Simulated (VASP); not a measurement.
A run of VASP 6.6.1 is set up as follows.

INCAR

```
ALGO     = Normal         # electronic algorithm
EDIFF    = 1E-6           # SCF threshold, eV
ENCUT    = 520            # plane-wave cutoff, eV
GGA      = PE             # functional
ISIF     = 2              # what is computed and relaxed
ISMEAR   = -1             # smearing method
ISPIN    = 2              # spin polarisation
IVDW     = 12             # dispersion correction
LASPH    = True           # aspherical terms in the spheres
LCHARG   = False          # write CHGCAR
LORBIT   = 11             # projections on sites
LREAL    = Auto         
LWAVE    = False          # write WAVECAR
MAGMOM   = 0 0 0 0 0 0 0 0 0 0 0 0 0 0 0 0 0 0 0 0 0 0 0 0 0 0 0 0 0 0 0 0 0 0 0 0 0 0 0 0 0 0 0 0 0 0 0.13 0 0 0 0 0 0 0 0 0 0 0 0 0 0 0 0 # initial moments
NBANDS   = 167            # bands
NELECT   = 253.0        
NELM     = 150            # most SCF steps
PREC     = Accurate       # precision mode
SIGMA    = 0.05           # smearing width, eV
```

File KPOINTS:

```
k-points
0
Gamma
  1 1 1
```

File POSCAR:

```
Si62C
1.0
   10.8600000000      0.0000000000      0.0000000000
    0.0000000000     10.8600000000      0.0000000000
    0.0000000000      0.0000000000     10.8600000000
Si C
62 1
Direct
    0.5017916206     -0.0053774401     -0.0024596685
    0.6266158379      0.1249571823      0.1249073665
    0.7516745856      0.2501891344     -0.0001953959
    0.8719338858      0.3798240331      0.1305460405
    0.7505270718     -0.0009685083      0.2509931860
    0.8752411602      0.1269162983      0.3738332413
   -0.0000058932      0.0000267956     -0.0020347145
    0.1256891344      0.1254132597      0.1245569982
    0.2507609576      0.2494397790      0.0003870166
    0.3747046041      0.3739299263      0.1290731123
    0.4986571823      0.4984837017      0.0031072744
    0.6255605893      0.6251221915      0.1250904236
    0.7499336096      0.7493388582     -0.0028488029
    0.8753413444      0.8762574586      0.1231506446
    0.2523890424      0.0003451197      0.2496224678
    0.3804813996      0.1208834254      0.3774457643
    0.5017193370      0.2522258748      0.2552540516
    0.6232174954      0.3862729282      0.3863070902
    0.7492082873      0.5098158379      0.2601546961
    0.8638057090      0.6519374770      0.3868493554
    0.5095161142     -0.0087416206      0.5005464088
    0.6255472376      0.1248511971      0.6248348987
    0.7497916206      0.2529690608      0.5006980663
    0.8726071823      0.3792197974      0.6267873849
    0.7492150092     -0.0102000000      0.7401546041
    0.8719180479      0.1194816759      0.8701257827
   -0.0021238490      0.5003852670      0.0021106814
    0.1275167587      0.6259373849      0.1248427256
    0.2523200737      0.7511854512     -0.0017278085
    0.3805101289      0.8726091160      0.1289918969
   -0.0000581031      0.2519428177      0.2499729282
    0.1207071823      0.3795494475      0.3776713628
    0.2509226519      0.5002644567      0.2536623389
    0.3794629834      0.6256667587      0.3802224678
    0.5094610497      0.7494255985      0.2585646409
    0.6518413444      0.8623940147      0.3875044199
   -0.0007776243      0.0009740331      0.4991305709
    0.1274907919      0.1249813996      0.6240849908
    0.2521689687      0.2515594843      0.4987940147
    0.3746716390      0.3765356354      0.6292174033
    0.5024570902      0.5154111418      0.5233603131
    0.8637817680      0.8630718232      0.5980627993
    0.2512524862     -0.0039401473      0.7495014733
    0.3748154696      0.1208567219      0.8758632597
    0.4987216390      0.2469630755      0.7514042357
    0.6223086556      0.3735324125      0.8765043278
    0.7417274401      0.4999767035      0.7505459484
    0.8729594843      0.6233271639      0.8710837937
   -0.0006870166      0.7508703499      0.2489893186
    0.1240204420      0.8776890424      0.3723284530
   -0.0082782689      0.5093078269      0.5005195212
    0.1251589319      0.6254171271      0.6245310313
    0.2491907919      0.7518648250      0.4980285451
    0.3799202578      0.8691307551      0.6242757827
   -0.0022518416      0.2479627993      0.7494826888
    0.1200466851      0.3722398711      0.8776800184
    0.2441750460      0.4970643646      0.7529360037
    0.3749127993      0.6207243094      0.8732962247
    0.5033590239      0.7257743094      0.7342348066
    0.6233631676      0.8634337937      0.8636216390
   -0.0081736648      0.7494855433      0.7406885820
    0.1208501842      0.8723599448      0.8703490792
    0.7862172192      0.7854294659      0.4645417127
```

Potentials or basis: VASP PAW PBE potentials, release 64 (Si, C).

Launch:

```bash
$ cat potpaw_PBE.64/Si/POTCAR potpaw_PBE.64/C/POTCAR > POTCAR
$ mpirun -np 1 vasp_gam > vasp.out
```

Estimate the largest force.

0.030 eV/Å.

Predict the net moment.

0.85 μB per cell.

Forces on the atoms (eV/Å):
```
Si   0.002 -0.003 -0.006
Si   0.000 -0.005  0.007
Si  -0.009 -0.001 -0.002
Si   0.001 -0.002 -0.001
Si   0.004 -0.002  0.000
Si  -0.001  0.001 -0.006
Si  -0.004 -0.001 -0.003
Si  -0.002 -0.003  0.002
Si   0.005 -0.001  0.000
Si  -0.003  0.000 -0.003
Si  -0.001  0.001 -0.003
Si  -0.004 -0.004  0.000
Si   0.001 -0.006 -0.003
Si  -0.002  0.006 -0.002
Si   0.004 -0.002  0.002
Si   0.002  0.004 -0.011
Si   0.001  0.007  0.003
Si  -0.003  0.014  0.012
Si   0.001  0.001  0.001
Si   0.003 -0.001 -0.004
Si  -0.006  0.004  0.001
Si  -0.003 -0.001  0.003
Si   0.000  0.003  0.008
Si   0.007 -0.004 -0.005
Si   0.002 -0.001  0.000
Si   0.003 -0.001  0.003
Si   0.000  0.010  0.001
Si   0.002 -0.009  0.007
Si   0.001 -0.007 -0.002
Si   0.000  0.009 -0.005
Si  -0.003  0.002  0.002
Si   0.003  0.001 -0.008
Si   0.009  0.003  0.004
Si  -0.001  0.003  0.008
Si  -0.004  0.001 -0.003
Si  -0.003  0.005 -0.002
Si  -0.002  0.004 -0.001
Si   0.003 -0.005  0.005
Si  -0.001 -0.001  0.005
Si  -0.004  0.006  0.001
Si   0.000  0.022  0.019
Si   0.003  0.005  0.002
Si   0.005 -0.005 -0.001
Si  -0.003  0.003  0.001
Si   0.000  0.002 -0.002
Si  -0.002  0.001  0.001
Si   0.022 -0.016  0.012
Si   0.005  0.001  0.005
Si  -0.003  0.001 -0.005
Si  -0.005  0.004 -0.003
Si   0.005 -0.003  0.000
Si   0.001 -0.004  0.004
Si  -0.009  0.008 -0.006
Si  -0.007  0.000 -0.003
Si   0.001 -0.003 -0.008
Si  -0.001 -0.002  0.003
Si  -0.003 -0.005  0.003
Si  -0.004 -0.003 -0.004
Si  -0.008 -0.016 -0.021
Si  -0.003 -0.007 -0.013
Si   0.004  0.001  0.001
Si   0.003  0.009 -0.001
C    0.004 -0.016  0.010
```

Caveat: the k points lie up to 0.58 Å⁻¹ apart; the cell carries a net charge on a neutralising background, which shifts energy and pressure.

The PBE+D3(BJ) single point behind this (63 atoms in its input) needed 14 min (wall time) on one MPI rank of Intel Xeon Platinum 8259CL (Skylake/Cascade Lake). The host was shared with other jobs, which can slow a run.
